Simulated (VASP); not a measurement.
# Si (Pm-3m) in VASP: further runs, part 2 of 2

VASP 6.6.1.

## Step 3: Single point, B3LYP

This run uses another cell than the first one, of 17.42 Å³/atom, 1.012 times its volume.

POSCAR

```
Si
1.0
    2.5920812310      0.0000000000      0.0000000000
    0.0000000000      2.5920812310      0.0000000000
    0.0000000000      0.0000000000      2.5920812310
Si
1
Direct
    0.5000000000      0.5000000000      0.5000000000
```

INCAR.step1

```
PREC = Accurate
ENCUT = 520
EDIFF = 1E-5
ISMEAR = -1
SIGMA = 0.05
LREAL = F
LASPH = T
NELM = 100
ALGO = Normal
ISIF = 2
LWAVE = T
GGA = PE
NBANDS = 8
```

INCAR.step2

```
PREC = Accurate
ENCUT = 520
EDIFF = 1E-7
ISMEAR = -1
SIGMA = 0.05
LREAL = F
LASPH = T
NELM = 100
ALGO = Normal
ISIF = 2
LWAVE = F
LCHARG = T
GGA = B3
LHFCALC = T
AEXX = 0.2
AGGAX = 0.72
AGGAC = 0.81
ALDAC = 0.19
PRECFOCK = Normal
LELF = T
LVHAR = T
ISTART = 1
NBANDS = 8
```

KPOINTS

```
regular mesh
0
Gamma
  5 5 5
```

Potentials or basis: VASP PAW PBE potentials, release 64 (Si).

On the command line:

```
$ cat potpaw_PBE.64/Si/POTCAR > POTCAR
$ cp INCAR.step1 INCAR
$ mpirun -np 1 vasp_std > vasp.out
$ cp INCAR.step2 INCAR
$ mpirun -np 1 vasp_std > vasp.out
```

OUTCAR:

```text
PREC = Accurate
   ENCUT = 520
   EDIFF = 1E-7
   ISMEAR = -1
   LREAL = F
   LASPH = T
   NELM = 100
   ISIF = 2
   GGA = B3
   LHFCALC = T
   AEXX = 0.2
   PRECFOCK = Normal
   ISTART = 1

 ion  position               nearest neighbor table
   1  0.500  0.500  0.500-

  LATTYP: Found a simple cubic cell.
 ALAT       =     2.5920812310

  Lattice vectors:

 A1 = (   2.5920812310,   0.0000000000,   0.0000000000)
 A2 = (   0.0000000000,   2.5920812310,   0.0000000000)
 A3 = (   0.0000000000,   0.0000000000,   2.5920812310)

Analysis of symmetry for initial positions (statically):
=====================================================================
 Subroutine PRICEL returns:
 Original cell was already a primitive cell.

 Routine SETGRP: Setting up the symmetry group for a
 simple cubic supercell.

 Subroutine GETGRP returns: Found 48 space group operations
 (whereof 48 operations were pure point group operations)
 out of a pool of 48 trial point group operations.

The static configuration has the point symmetry O_h .
[... 151 lines left out ...]

 E-fermi :   7.0003     XC(G=0):  -8.1234

 val. band max:        6.8434977592   @ k =   0.4000   0.4000   0.2000
 cond. band min:       8.1674202121   @ k =   0.4000   0.4000   0.4000
 fundamental gap:      1.3239224529
 Fermi energy:         7.0002724720

 k-point     1 :       0.0000    0.0000    0.0000
  band No.  band energies     occupation
      1      -6.6452      2.00000
      2      15.8137      0.00000
      3      15.8137      0.00000
      4      15.8137      0.00000
      5      16.1107      0.00000
      6      16.1107      0.00000
      7      23.7333      0.00000
      8      32.9694      0.00000
[... 89 lines left out ...]
 k-point    10 :       0.4000    0.4000    0.4000
  band No.  band energies     occupation
      1       3.8769      2.00000
      2       8.1674      0.00000
      3       8.1674      0.00000
      4      11.6708      0.00000
      5      15.3315      0.00000
      6      15.3315      0.00000
      7      15.7337      0.00000
      8      22.4861      0.00000

------------------------ aborting loop because EDIFF is reached ----------------------------------------

  FORCE on cell =-STRESS in cart. coord.  units (eV):
  Direction    XX          YY          ZZ          XY          YZ          ZX
  --------------------------------------------------------------------------------------
  -------------------------------------------------------------------------------------
  Total        0.0080515      0.0080515      0.0080515     -0.0000000      0.0000000     -0.0000000
  in kB        0.7406975      0.7406975      0.7406975     -0.0000000      0.0000000     -0.0000000
  external PRESSURE =       0.7406975 kB  Pullay stress =       0.0000000 kB

 VOLUME and BASIS-vectors are now :
 -----------------------------------------------------------------------------
  energy-cutoff  :      520.00
  volume of cell :       17.42
      direct lattice vectors                 reciprocal lattice vectors
     2.592081231  0.000000000  0.000000000     0.385790379  0.000000000  0.000000000
     0.000000000  2.592081231  0.000000000     0.000000000  0.385790379  0.000000000
     0.000000000  0.000000000  2.592081231     0.000000000  0.000000000  0.385790379

 POSITION                                       TOTAL-FORCE (eV/Angst)
 -----------------------------------------------------------------------------------
      1.29604      1.29604      1.29604         0.000000      0.000000      0.000000
 -----------------------------------------------------------------------------------
    total drift:                               -0.000000     -0.000000     -0.000000

  FREE ENERGIE OF THE ION-ELECTRON SYSTEM (eV)
  ---------------------------------------------------
  free  energy   TOTEN  =        -5.3002484526 eV

  energy  without entropy=       -5.2969229121  energy(sigma->0) =       -5.29858568
```

OUTCAR.step1:

```text
PREC = Accurate
   ENCUT = 520
   EDIFF = 1E-5
   ISMEAR = -1
   LREAL = F
[... 309 lines left out ...]

 POSITION                                       TOTAL-FORCE (eV/Angst)
 -----------------------------------------------------------------------------------
      1.29604      1.29604      1.29604         0.000000      0.000000      0.000000
 -----------------------------------------------------------------------------------
    total drift:                                0.000000     -0.000000     -0.000000

  FREE ENERGIE OF THE ION-ELECTRON SYSTEM (eV)
  ---------------------------------------------------
  free  energy   TOTEN  =        -5.1059071194 eV

  energy  without entropy=       -5.1025800643  energy(sigma->0) =       -5.10424359
```

OSZICAR.step1:

```text
N       E                     dE             d eps       ncg     rms          rms(c)
DAV:   1    -0.135244655012E+01   -0.13524E+01   -0.17009E+03   168   0.401E+02
DAV:   2    -0.507346678222E+01   -0.37210E+01   -0.36412E+01   192   0.335E+01
DAV:   3    -0.510432560714E+01   -0.30859E-01   -0.30859E-01   184   0.366E+00
DAV:   4    -0.510438619023E+01   -0.60583E-04   -0.60583E-04   224   0.161E-01
DAV:   5    -0.510438641334E+01   -0.22311E-06   -0.22211E-06   216   0.793E-03    0.233E+00
DAV:   6    -0.510528063606E+01   -0.89422E-03   -0.99301E-04   184   0.168E-01    0.134E+00
DAV:   7    -0.510587064172E+01   -0.59001E-03   -0.24455E-03   184   0.260E-01    0.128E-01
DAV:   8    -0.510590614745E+01   -0.35506E-04   -0.40885E-05   208   0.437E-02    0.159E-02
DAV:   9    -0.510590711942E+01   -0.97197E-06   -0.68963E-07   104   0.516E-03
   1 F= -.51059071E+01 E0= -.51042436E+01  d E =-.332706E-02
```

It took 13 s on 1 thread of Intel Xeon 6975P-C (Granite Rapids), shared host; peak memory 0.12 GiB.

What came out:

```
Free energy            : -5.3002 eV
Pressure               : 0.1 GPa
Band gap on the k mesh : zero (band 2 reaches 15.81 eV, above the bottom of band 3 at 6.02 eV)
```

Levels at points of the mesh, in eV from the Fermi level:
```
           k point  band 1  band 2  band 3  band 4  band 5  band 6
(0.00, 0.00, 0.00)  -13.65    8.81    8.81    8.81    9.11    9.11
```

Caveat: the k points lie up to 0.48 Å⁻¹ apart; the PAW data sets were made with another functional, which shifts forces and pressure a little.

## Step 4: Single point, HF

This run uses another cell than the first one, of 17.85 Å³/atom, 1.037 times its volume.

POSCAR

```
Si
1.0
    2.6132828721      0.0000000000      0.0000000000
    0.0000000000      2.6132828721      0.0000000000
    0.0000000000      0.0000000000      2.6132828721
Si
1
Direct
    0.5000000000      0.5000000000      0.5000000000
```

INCAR.step1

```
SYSTEM = Si
  PREC = Accurate
  ENCUT = 520
  EDIFF = 1E-5
  ISMEAR = -1
  SIGMA = 0.05
  LREAL = .False.
  LASPH = .True.
  NELM = 100
  ALGO = Normal
  ISIF = 2
  LWAVE = .True.
  LCHARG = .False.
  GGA = PE
  NBANDS = 8
```

INCAR.step2

```
SYSTEM = Si
  PREC = Accurate
  ENCUT = 520
  EDIFF = 1E-6
  ISMEAR = -1
  SIGMA = 0.05
  LREAL = .False.
  LASPH = .True.
  NELM = 100
  ALGO = Normal
  ISIF = 2
  LWAVE = .False.
  LCHARG = .False.
  GGA = PE
  LHFCALC = .True.
  AEXX = 1.0
  ALDAC = 0.0
  AGGAC = 0.0
  PRECFOCK = Normal
  ISTART = 1
  NBANDS = 8
```

KPOINTS

```
regular mesh
0
Gamma
  5 5 5
  0 0 0
```

On the command line:

```
$ cat potpaw_PBE.64/Si/POTCAR > POTCAR
$ cp INCAR.step1 INCAR
$ mpirun -np 1 vasp_std > vasp.out
$ cp INCAR.step2 INCAR
$ mpirun -np 1 vasp_std > vasp.out
```

It took 12 s on 1 thread of Intel Xeon 6975P-C (Granite Rapids), shared host; peak memory 0.12 GiB.

The run converged. Its results:

| Item | Value |
| --- | --- |
| Free energy | -8.3876 eV |
| Pressure | -1.2 GPa |
| Band gap on the k mesh | zero (band 2 reaches 20.54 eV, above the bottom of band 3 at 4.96 eV) |

Levels at points of the mesh, in eV from the Fermi level:
```tsv
k point	band 1	band 2	band 3	band 4	band 5	band 6
(0.00, 0.00, 0.00)	-18.96	14.10	14.10	14.10	14.29	14.29
```

Caveat: the k points lie up to 0.48 Å⁻¹ apart; the PAW data sets were made with another functional, which shifts forces and pressure a little.

## Step 5: Relaxation of cell and atoms, PBEsol-based global hybrid

This run uses another cell than the first one, of 16.23 Å³/atom, 0.943 times its volume.

POSCAR

```
Si
1.0
    2.5321100000      0.0000000000      0.0000000000
    0.0000000000      2.5321100000      0.0000000000
    0.0000000000      0.0000000000      2.5321100000
Si
1
Direct
    0.5000000000      0.5000000000      0.5000000000
```

INCAR.step1

```
PREC = Accurate
ENCUT = 600
EDIFF = 1E-5
ISMEAR = -1
SIGMA = 0.05
LREAL = F
LASPH = T
NELM = 80
ALGO = Normal
LWAVE = T
LCHARG = F
GGA = PE
NBANDS = 8
```

INCAR.step2

```
PREC = Accurate
ENCUT = 600
EDIFF = 1E-6
ISMEAR = -1
SIGMA = 0.05
LREAL = F
LASPH = T
NELM = 80
ALGO = Normal
ISIF = 3
LWAVE = F
LCHARG = F
GGA = PS
LHFCALC = T
AEXX = 0.25
PRECFOCK = Normal
IBRION = 2
NSW = 60
EDIFFG = -0.01
ISTART = 1
```

KPOINTS

```
regular mesh
0
Gamma
  5 5 5
```

On the command line:

```
$ cat potpaw_PBE.64/Si/POTCAR > POTCAR
$ cp INCAR.step1 INCAR
$ mpirun -np 1 vasp_std > vasp.out
$ cp INCAR.step2 INCAR
$ mpirun -np 1 vasp_std > vasp.out
```

Run time: 23 s. Hardware: 1 thread of Intel Xeon 6975P-C (Granite Rapids), shared host; peak memory 0.12 GiB.

It converged, with:

* Free energy: -6.6266 eV
* Relaxed volume: 16.18 Å³/atom
* Relaxed cell: a = 2.529 Å, b = 2.529 Å, c = 2.529 Å, α = 90.00°, β = 90.00°, γ = 90.00°
* Space group after relaxing (to 0.05 Å): Pm-3m (No. 221)
* Energy gained by relaxing: 0.1 meV/atom
* Ionic steps: 4
* Pressure after relaxing: -0.1 GPa
* Band gap on the k mesh: zero (band 2 reaches 16.91 eV, above the bottom of band 3 at 6.47 eV)

Final structure:
```yaml
crystal:
  lattice:
    - [2.52929, 0.00000, 0.00000]
    - [0.00000, 2.52929, 0.00000]
    - [0.00000, 0.00000, 2.52929]
  atoms:
    - { symbol: Si, position: [0.50000, 0.50000, 0.50000] }
```

Levels at points of the mesh, in eV from the Fermi level:
| k point | band 1 | band 2 | band 3 | band 4 | band 5 |
| --- | --- | --- | --- | --- | --- |
| (0.00, 0.00, 0.00) | -14.75 | 9.39 | 9.39 | 9.66 | 9.66 |

Caveat: the k points lie up to 0.50 Å⁻¹ apart in the final cell; the PAW data sets were made with another functional, which shifts forces and pressure a little.

## Step 6: Relaxation of cell and atoms, B3LYP

This run uses another cell than the first one, of 16.23 Å³/atom, 0.943 times its volume.

POSCAR is that of step 5.

INCAR.step1

```
  PREC = Accurate
  ENCUT = 600
  EDIFF = 1E-5
  ISMEAR = -1
  SIGMA = 0.05
  LREAL = F
  LASPH = T
  NELM = 100
  ALGO = Normal
  LWAVE = T
  LCHARG = F
  GGA = PE
  NBANDS = 8
```

INCAR.step2

```
  PREC = Accurate
  ENCUT = 600
  EDIFF = 1E-7
  ISMEAR = -1
  SIGMA = 0.05
  LREAL = F
  LASPH = T
  NELM = 100
  ALGO = Normal
  ISIF = 3
  LWAVE = F
  LCHARG = F
  GGA = B3
  LHFCALC = T
  AEXX = 0.2
  AGGAX = 0.72
  AGGAC = 0.81
  ALDAC = 0.19
  PRECFOCK = Normal
  IBRION = 2
  NSW = 60
  EDIFFG = -0.01
  ISTART = 1
```

KPOINTS is that of step 5.

Potentials or basis: VASP PAW PBE potentials, release 64 (Si).

On the command line:

```
$ cat potpaw_PBE.64/Si/POTCAR > POTCAR
$ cp INCAR.step1 INCAR
$ mpirun -np 1 vasp_std > vasp.out
$ cp INCAR.step2 INCAR
$ mpirun -np 1 vasp_std > vasp.out
```

Wall time 36 s (1 thread of Intel Xeon 6975P-C (Granite Rapids), shared host); peak memory 0.12 GiB.

Results (log left out):

```
Free energy                            : -5.3002 eV
Relaxed volume                         : 17.43 Å³/atom
Relaxed cell                           : a = 2.593 Å, b = 2.593 Å, c = 2.593 Å, α = 90.00°, β = 90.00°, γ = 90.00°
Space group after relaxing (to 0.05 Å) : Pm-3m (No. 221)
Energy gained by relaxing              : 24.2 meV/atom
Ionic steps                            : 3
Pressure after relaxing                : 0.0 GPa
Band gap on the k mesh                 : zero (band 2 reaches 15.80 eV, above the bottom of band 3 at 6.02 eV)
```

Step by step:
```
step  energy change (eV)  largest force (eV/Å)  pressure (GPa)  volume (Å³)
   1              0.0000                0.0000            6.94        16.23
   2             -0.0205                0.0000           -2.28        17.94
   3             -0.0242                0.0000            0.01        17.43
```

Final structure:
```
Si
1.0
     2.59257    0.00000    0.00000
     0.00000    2.59257    0.00000
     0.00000    0.00000    2.59257
Si
1
Direct
  0.50000 0.50000 0.50000
```

Levels at points of the mesh, in eV from the Fermi level:
```tsv
k point	band 1	band 2	band 3	band 4	band 5
(0.00, 0.00, 0.00)	-13.64	8.81	8.81	8.81	9.11
```

Caveat: the k points lie up to 0.48 Å⁻¹ apart in the final cell; the PAW data sets were made with another functional, which shifts forces and pressure a little.

## Step 7: The runs side by side

```tsv
task	level	cell	cutoff (eV)	share of exact exchange	gap on the mesh (eV)	pressure (GPa)	relaxed volume (Å³/atom)
single point	PBE0	a = 2.582 Å, 1 atom	520	-	none	-4.8	-
single point	B3LYP	a = 2.592 Å, 1 atom	520	-	none	0.1	-
single point	HF	a = 2.613 Å, 1 atom	520	-	none	-1.2	-
relaxation of cell and atoms	PBEsol-based global hybrid	relaxed from a = 2.532 Å, 1 atom	600	0.25	none	-0.1	16.18
relaxation of cell and atoms	B3LYP	relaxed from a = 2.532 Å, 1 atom	600	-	none	0.0	17.43
```

Alike in all rows: potentials or basis VASP PAW PBE potentials, release 64 (Si); no spin polarisation; k mesh 5 × 5 × 5; smearing fermi-dirac 0.05 eV.

Caveats: all runs use coarse meshes; the PAW data sets were made with another functional, which shifts forces and pressure a little.

Absolute energies hang on the potentials; compare differences alone.
